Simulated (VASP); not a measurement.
Input of a VASP 6.6.1 run:

INCAR

```
SYSTEM = WSe2
ALGO = Normal
DIPOL = 0.5 0.5 0.500
EDIFF = 1E-6
ENCUT = 400
GGA = PE
GGA_COMPAT = .FALSE.
IDIPOL = 3
ISIF = 2
ISMEAR = 0
LASPH = .TRUE.
LCHARG = .FALSE.
LDIPOL = .TRUE.
LREAL = .FALSE.
LWAVE = .FALSE.
NBANDS = 20
NELM = 120
NELMDL = -8
PREC = Accurate
SIGMA = 0.02
```

Contents of KPOINTS:

```
k-points
0
G
  12 12 1
  0 0 0
```

File POSCAR:

```
WSe2
1.0
    3.2854554290      0.0000000000      0.0000000000
   -1.6427277150      2.8452878650      0.0000000000
    0.0000000000      0.0000000000     26.7386021660
Se W
2 1
Direct
    0.3333333333      0.6666666667      0.4369955643
    0.3333333333      0.6666666667      0.5630044357
    0.6666666667      0.3333333333      0.5000000000
```

Potentials or basis: VASP PAW PBE potentials, release 64 (Se, W_sv).

Command:

```console
$ cat potpaw_PBE.64/Se/POTCAR potpaw_PBE.64/W_sv/POTCAR > POTCAR
$ mpirun -np 1 vasp_std > vasp.out
```

**Question.** Predict the band gap on the k mesh.

**Answer.** 1.65 eV (least direct gap 1.67 eV).

**Question.** Estimate the largest force.

**Answer.** 0.161 eV/Å.

Forces on the atoms (eV/Å):
```
Se   0.000  0.000 -0.161
Se   0.000  0.000  0.161
W    0.000  0.000  0.000
```

Caveat: spin-orbit coupling is left out, which moves the levels of the heavy elements.

The PBE single point behind this (3 atoms in its input) took 2.4 min of wall time on one MPI rank of Intel Xeon 8481C. The host was shared with other jobs, which can slow a run.
